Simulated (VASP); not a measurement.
Runs of VASP 6.6.1 on GaP (zincblende type). The structure is that of space group F-43m (No. 216), or close to it. The cells are those of the table. 

```csv
cell,gap on the mesh (eV),pressure (GPa)
"a = 3.812 Å, angles 60.0°, 2 atoms",(a),0.1
"a = 3.734 Å, angles 60.0°, 2 atoms",1.27,6.5
"a = 3.653 Å, angles 60.0°, 2 atoms",1.12,(d)
"a = 3.539 Å, angles 60.0°, 2 atoms",0.86,32.8
"a = 3.123 Å, angles 60.0°, 2 atoms",none,(b)
"a = 3.417 Å, angles 60.0°, 2 atoms",(c),60.2
```

Alike in all rows: task single point; level LDA; potentials or basis VASP PAW LDA potentials, release 64 (Ga_d, P); no spin polarisation; k mesh 13 × 13 × 13; cutoff (eV) 500; smearing fermi-dirac 0.1 eV.

Question: Fill in the values left out.

Answer: (a) 1.40; (b) 189.7; (c) 0.53; (d) 15.4.

Caveats: an odd mesh through Γ misses points on the zone boundary, where band edges can lie (at least some runs); the cell stands under pressure (at least some runs); semilocal functionals underestimate gaps, and a narrow one can read as zero (at least some runs).

A k mesh can miss the band edges, and the runs leave out spin-orbit coupling on Ga.

A gap of «none» marks levels without a gap at the run's occupations.

Cost: 6 timed runs behind this (LDA single point; inputs of 2 atoms) took 14 to 53 s of wall time each (median 19 s), on one MPI rank of Intel Xeon 8481C. Launch command: `mpirun -np 1 vasp_std > vasp.out`. The hosts were shared with other jobs.
